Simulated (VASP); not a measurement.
# Si12CN14 (a cell with a defect) in VASP: notebook, part 2 of 3

VASP 6.6.1.

### 3 Single point, PBE

File INCAR:

```
SYSTEM = Si12CN14
PREC     = Accurate       ! precision mode
ENCUT    = 520            ! plane-wave cutoff, eV
EDIFF    = 1E-6           ! SCF threshold, eV
ISMEAR   = 0              ! smearing method
SIGMA    = 0.02           ! smearing width, eV
LREAL    = .FALSE.        ! projectors in reciprocal space
LASPH    = .TRUE.         ! aspherical terms in the spheres
NELM     = 120            ! most SCF steps
ALGO     = Normal         ! electronic algorithm
ISIF     = 2              ! what is computed and relaxed
LWAVE    = .FALSE.        ! write WAVECAR
LCHARG   = .FALSE.        ! write CHGCAR
GGA      = PE             ! functional
NBANDS   = 80             ! bands
NELECT   = 124.0        
GGA_COMPAT= .FALSE.
```

File KPOINTS:

```
regular mesh
0
G
  2 2 2
  0 0 0
```

File POSCAR:

```
Si12CN14
1.0
    7.5585000000      0.0000000000      0.0000000000
   -3.7792500000      6.5458530000      0.0000000000
    0.0000000000      0.0000000000      5.7710000000
Si N C
12 14 1
Direct
    0.1624584764      0.7627157225      0.1124335470
    0.3718103866      0.1317790057      0.4155283313
    0.2488605212      0.4111062378      0.1269925490
    0.8367814628      0.2394312857      0.3759689828
    0.6059076338      0.8293528743      0.1252945763
    0.7386368246      0.5613149272      0.3700220066
    0.1309097534      0.8273798694      0.5995330099
    0.4057101746      0.1555494754      0.8580147288
    0.2519529895      0.4323010309      0.6237194594
    0.8439204042      0.2392647681      0.8780963438
    0.6046311269      0.8437616916      0.6260563161
    0.7489235986      0.5772989403      0.8740953041
    0.3176607042      0.0246372780      0.1259526945
    0.3056298837      0.3305188797      0.3809644776
    0.9862927710      0.3180474722      0.1275449662
    0.7186280322      0.9743967669      0.3679376191
    0.6657255230      0.6374321269      0.1235009530
    0.0002740156      0.6707355023      0.3537068099
    0.3389669293      0.6742577323      0.1201107260
    0.6479239334      0.3033535889      0.3839237567
    0.3054885379      0.3303068370      0.8715635072
    0.9833151263      0.3171161956      0.6258469936
    0.7224135580      0.9758314157      0.8833223012
    0.6765834117      0.6510920731      0.6210838676
    0.0092912655      0.7059321375      0.8664921158
    0.6702273583      0.3225180889      0.8871547392
    0.3732681357     -0.1540019307      0.6367279501
```

Potentials or basis: VASP PAW PBE potentials, release 64 (Si, N, C).

Run with:

```bash
> cat potpaw_PBE.64/Si/POTCAR potpaw_PBE.64/N/POTCAR potpaw_PBE.64/C/POTCAR > POTCAR
> mpirun -np 1 vasp_std > vasp.out
```

OUTCAR:

```text
SYSTEM = Si12CN14
   PREC = Accurate
   ENCUT = 520
   EDIFF = 1E-6
   ISMEAR = 0
   LREAL = .FALSE.
   LASPH = .TRUE.
   NELM = 120
   ISIF = 2
   GGA = PE
   NELECT = 124.0

 ion  position               nearest neighbor table
   1  0.162  0.763  0.112-  13 1.73  25 1.74  18 1.75  19 1.77   7 2.88   8 2.98   2 2.99   7 3.03
                             3 3.04  12 3.04   5 3.13   6 3.15
   2  0.372  0.132  0.416-  13 1.81  14 1.82  20 1.83   7 2.36  27 2.51   8 2.56   1 2.99   6 3.05
                             9 3.08
   3  0.249  0.411  0.127-  14 1.72  21 1.73  15 1.74  19 1.75   9 2.87   9 2.91   5 2.96  10 3.02
                             1 3.04   4 3.07   8 3.14
   4  0.837  0.239  0.376-  20 1.72  22 1.73  15 1.74  16 1.74  10 2.87   6 2.88  10 2.90  11 2.98
                             5 3.06   3 3.07   9 3.07
   5  0.606  0.829  0.125-  16 1.72  17 1.72  23 1.73  19 1.76  11 2.88  11 2.89   3 2.96  12 2.99
                             6 3.02  10 3.05   4 3.06   1 3.13
   6  0.739  0.561  0.370-  20 1.72  18 1.72  17 1.73  24 1.76  12 2.86   4 2.88  12 2.91   7 2.94
                             5 3.02   2 3.05   1 3.15
   7  0.131  0.827  0.600-  27 1.78  25 1.79  18 1.79   2 2.36   8 2.75   1 2.88   6 2.94  12 2.99
                             1 3.03
   8  0.406  0.156  0.858-  26 1.76  13 1.78  21 1.82   2 2.56  27 2.57   7 2.75  12 2.94   1 2.98
                            10 3.05   3 3.14
   9  0.252  0.432  0.624-  14 1.74  22 1.76  21 1.77   3 2.87   3 2.91  11 2.91  10 3.05   4 3.07
[... 6 lines left out ...]
                             5 2.99   7 2.99   1 3.04  11 3.08
  13  0.318  0.025  0.126-   1 1.73   8 1.78   2 1.81
  14  0.306  0.331  0.381-   3 1.72   9 1.74   2 1.82
  15  0.986  0.318  0.128-  10 1.72   4 1.74   3 1.74
  16  0.719  0.974  0.368-   5 1.72   4 1.74  11 1.76
  17  0.666  0.637  0.124-  12 1.72   5 1.72   6 1.73
  18  0.000  0.671  0.354-   6 1.72   1 1.75   7 1.79
  19  0.339  0.674  0.120-   3 1.75   5 1.76   1 1.77
  20  0.648  0.303  0.384-   6 1.72   4 1.72   2 1.83
  21  0.305  0.330  0.872-   3 1.73   9 1.77   8 1.82
  22  0.983  0.317  0.626-  10 1.72   4 1.73   9 1.76
  23  0.722  0.976  0.883-   5 1.73  10 1.73  11 1.76
  24  0.677  0.651  0.621-  12 1.75   6 1.76  11 1.79
  25  0.009  0.706  0.866-  12 1.70   1 1.74   7 1.79
  26  0.670  0.323  0.887-  12 1.71  10 1.72   8 1.76
  27  0.373  0.846  0.637-  11 1.76   7 1.78   2 2.51   8 2.57

  LATTYP: Found a hexagonal cell.
 ALAT       =     7.5585000000
 C/A-ratio  =     0.7635112787

  Lattice vectors:

 A1 = (   7.5585000000,   0.0000000000,   0.0000000000)
 A2 = (  -3.7792500000,   6.5458530000,   0.0000000000)
 A3 = (   0.0000000000,   0.0000000000,   5.7710000000)

Analysis of symmetry for initial positions (statically):
=====================================================================
 Subroutine PRICEL returns:
 Original cell was already a primitive cell.

 Routine SETGRP: Setting up the symmetry group for a
 hexagonal supercell.

 Subroutine GETGRP returns: Found  1 space group operations
 (whereof  1 operations were pure point group operations)
 out of a pool of 24 trial point group operations.

The static configuration has the point symmetry C_1 .

Analysis of symmetry for dynamics (positions and initial velocities):
=====================================================================
 Subroutine PRICEL returns:
 Original cell was already a primitive cell.

 Routine SETGRP: Setting up the symmetry group for a
 hexagonal supercell.

 Subroutine GETGRP returns: Found  1 space group operations
 (whereof  1 operations were pure point group operations)
 out of a pool of 24 trial point group operations.
[... 110 lines left out ...]
  0.000000  0.500000  0.000000      1.000000
  0.500000  0.500000  0.000000      1.000000
  0.000000  0.000000  0.500000      1.000000
  0.500000  0.000000  0.500000      1.000000
  0.000000  0.500000  0.500000      1.000000
  0.500000  0.500000  0.500000      1.000000
   k-points           NKPTS =      8   k-points in BZ     NKDIM =      8   number of bands    NBANDS=     80
   number of dos      NEDOS =    301   number of ions     NIONS =     27
   total plane-waves  NPLWV = 150528
   dimension x,y,z NGX =    56 NGY =   56 NGZ =   48
   dimension x,y,z NGXF=   112 NGYF=  112 NGZF=   96
   ions per type =              12  14   1
   NGX,Y,Z   is equivalent  to a cutoff of  12.32, 12.32, 13.83 a.u.
   NGXF,Y,Z  is equivalent  to a cutoff of  24.63, 24.63, 27.65 a.u.
 SYSTEM =  Si12CN14
   PREC   = accura    normal or accurate (medium, high low for compatibility)
   ISTART =      0    job   : 0-new  1-cont  2-samecut
   ICHARG =      2    charge: 1-file 2-atom 10-const
   ISPIN  =      1    spin polarized calculation?
   LNONCOLLINEAR =      F non collinear calculations
   LSORBIT =      F    spin-orbit coupling
   LASPH  =      T    aspherical Exc in radial PAW
   ENCUT  =  520.0 eV  38.22 Ry    6.18 a.u.  14.05 14.05 10.73*2*pi/ulx,y,z
   NELM   =    120;   NELMIN=  2; NELMDL= -5     # of ELM steps
   EDIFF  = 0.1E-05   stopping-criterion for ELM
   LREAL  =      F    real-space projection
[... 7 lines left out ...]
   TEBEG  =    0.0;   TEEND  =   0.0 temperature during run
   PSTRESS=    0.0 pullay stress
   NELECT =     124.0000    total number of electrons
   NUPDOWN=      -1.0000    fix difference up-down
   EMIN   =  10.00;   EMAX   =-10.00  energy-range for DOS
   EFERMI =   0.00;   METHOD = LEGACY
   ISMEAR =     0;   SIGMA  =   0.02  broadening in eV -4-tet -1-fermi 0-gaus
   EFERMI_NEDOS =   21; number of points for ismear=-14 and -15
   IALGO  =     38    algorithm
   IMIX   =      4    mixing-type and parameters
     AMIX     =   0.40;   BMIX     =  1.00
     AMIX_MAG =   1.60;   BMIX_MAG =  1.00
  volume/ion in A,a.u.               =      10.58        71.37
  Fermi-wavevector in a.u.,A,eV,Ry     =   1.239741  2.342771 20.911591  1.536959
  Thomas-Fermi vector in A             =   2.374212
   LORBIT       =      0    0 simple, 1 ext, 2 COOP (PROOUT), +10 PAW based schemes
   GGA     = PE    functional components
   LHFCALC =     F    Hartree Fock is set to
   AEXX    =    0.0000 exact exchange contribution
   IVDW    =     0    specifies the selected vdW correction
   LEPSILON=     F    determine dielectric tensor
   LRPA    =     F    only Hartree local field effects (RPA)
 non-spin polarized calculation
 Gauss-broadening in eV      SIGMA  =   0.02
  energy-cutoff  :      520.00
  volume of cell :      285.53
 maximum number of plane-waves:      7724
   NGX = 29   NGY = 29   NGZ = 21

 number of electron     124.0000002 magnetization

 Free energy of the ion-electron system (eV)
  ---------------------------------------------------
  ext. energy  EPLUGINS =         0.00000000
  ---------------------------------------------------
  free energy    TOTEN  =      -192.95046291 eV

  energy without entropy =     -192.95046291  energy(sigma->0) =     -192.95046291

 E-fermi :   9.1248     XC(G=0): -10.9890

 val. band max:        9.0377115068   @ k =   0.0000   0.0000   0.5000
 cond. band min:       9.3831858185   @ k =   0.5000   0.5000   0.5000
 fundamental gap:      0.3454743116
 Fermi energy:         9.1248011006

 k-point     1 :       0.0000    0.0000    0.0000
  band No.  band energies     occupation
      1     -11.4298      2.00000
      2     -10.0621      2.00000
      3      -9.7661      2.00000
      4      -9.3582      2.00000
      5      -9.1401      2.00000
      6      -9.0048      2.00000
[... 605 lines left out ...]
     73      13.6183      0.00000
     74      13.6866      0.00000
 [bands above 74 left out]

------------------------ aborting loop because EDIFF is reached ----------------------------------------

  FORCE on cell =-STRESS in cart. coord.  units (eV):
  Direction    XX          YY          ZZ          XY          YZ          ZX
  --------------------------------------------------------------------------------------
  -------------------------------------------------------------------------------------
  Total       34.7372903     33.2845352     32.2575213      7.5163264      5.2006666      1.6525788
  in kB      194.9187335    186.7669986    181.0041929     42.1757945     29.1821079      9.2729908
  external PRESSURE =     187.5633083 kB  Pullay stress =       0.0000000 kB

 VOLUME and BASIS-vectors are now :
 -----------------------------------------------------------------------------
  energy-cutoff  :      520.00
  volume of cell :      285.53
      direct lattice vectors                 reciprocal lattice vectors
     7.558500000  0.000000000  0.000000000     0.132301383  0.076384239  0.000000000
    -3.779250000  6.545853000  0.000000000     0.000000000  0.152768478  0.000000000
     0.000000000  0.000000000  5.771000000     0.000000000  0.000000000  0.173280194

 POSITION                                       TOTAL-FORCE (eV/Angst)
 -----------------------------------------------------------------------------------
     -1.65455      4.99263      0.64885         0.001436      0.001790      0.001923
      2.31230      0.86261      2.39801         0.003909      0.016050     -0.017569
      0.32734      2.69104      0.73287        -0.003380     -0.009890     -0.000213
      5.41994      1.56728      2.16972         0.009101     -0.000636     -0.000251
      1.44542      5.42882      0.72307         0.010671     -0.002941      0.001030
      3.46164      3.67429      2.13540        -0.002793     -0.002062     -0.002990
[... 19 lines left out ...]
      3.84704      2.11116      5.11977         0.002907      0.002538     -0.007411
     -0.37589      5.53778      3.67456        -0.023415     -0.000684     -0.003508
 -----------------------------------------------------------------------------------
    total drift:                                0.000059     -0.000056      0.000019

  FREE ENERGIE OF THE ION-ELECTRON SYSTEM (eV)
  ---------------------------------------------------
  free  energy   TOTEN  =      -192.9504629075 eV

  energy  without entropy=     -192.9504629075  energy(sigma->0) =     -192.95046291
```

Wall time 5.8 min (1 thread of AMD EPYC 7R43 (Zen 3), shared host); peak memory 0.41 GiB.

What came out:

```yaml
Free_energy: -192.9505 eV
Largest_force: 0.024 eV/Å
```

Forces on the atoms (eV/Å):
```
Si   0.001  0.002  0.002
Si   0.004  0.016 -0.018
Si  -0.003 -0.010  0.000
Si   0.009 -0.001  0.000
Si   0.011 -0.003  0.001
Si  -0.003 -0.002 -0.003
Si   0.013 -0.010  0.010
Si  -0.005  0.014  0.018
Si  -0.005 -0.009  0.002
Si   0.001  0.004  0.000
Si   0.019  0.000  0.000
Si  -0.002 -0.010  0.005
N    0.000 -0.008  0.000
N    0.004 -0.003 -0.008
N    0.002 -0.005  0.001
N   -0.012 -0.004 -0.001
N    0.004  0.005  0.000
N   -0.004  0.009  0.003
N    0.000  0.004 -0.001
N   -0.004  0.002  0.003
N    0.004  0.002  0.004
N   -0.007 -0.004  0.002
N   -0.012  0.000  0.001
N    0.000  0.007 -0.001
N    0.004  0.002 -0.008
N    0.003  0.003 -0.007
C   -0.023 -0.001 -0.004
```

Levels at points of the mesh, in eV from the Fermi level:
| k point | band 58 | band 59 | band 60 | band 61 | band 62 | band 63 | band 64 | band 65 | band 66 | band 67 |
| --- | --- | --- | --- | --- | --- | --- | --- | --- | --- | --- |
| (0.00, 0.00, 0.00) | -2.72 | -2.69 | -2.44 | -1.76 | -0.22 | 0.37 | 1.42 | 1.68 | 2.04 | 2.31 |
| (0.50, 0.00, 0.00) | -3.05 | -2.67 | -2.55 | -1.67 | -0.58 | 0.65 | 1.73 | 2.03 | 2.25 | 2.34 |
| (0.00, 0.50, 0.00) | -2.75 | -2.71 | -2.35 | -1.71 | -0.70 | 0.58 | 1.65 | 1.91 | 2.33 | 2.72 |
| (0.50, 0.50, 0.00) | -3.00 | -2.70 | -2.31 | -1.75 | -0.30 | 0.63 | 1.53 | 1.99 | 2.30 | 2.35 |
| (0.00, 0.00, 0.50) | -2.92 | -2.81 | -2.63 | -1.95 | -0.09 | 0.69 | 1.01 | 2.06 | 2.76 | 3.42 |
| (0.50, 0.00, 0.50) | -3.26 | -2.78 | -2.62 | -2.26 | -0.56 | 0.75 | 0.95 | 2.30 | 2.50 | 3.21 |
| (0.00, 0.50, 0.50) | -3.00 | -2.85 | -2.37 | -1.94 | -0.67 | 0.38 | 0.87 | 2.24 | 2.90 | 3.12 |
| (0.50, 0.50, 0.50) | -2.99 | -2.82 | -2.67 | -2.00 | -0.42 | 0.26 | 0.84 | 2.44 | 2.85 | 3.26 |

Caveat: the k points lie up to 0.54 Å⁻¹ apart; the cell carries a net charge on a neutralising background, which shifts energy and pressure; the cell is charged against a uniform background, so pressure and absolute levels hang on convention.

(Part 2 of 3 ends here.)
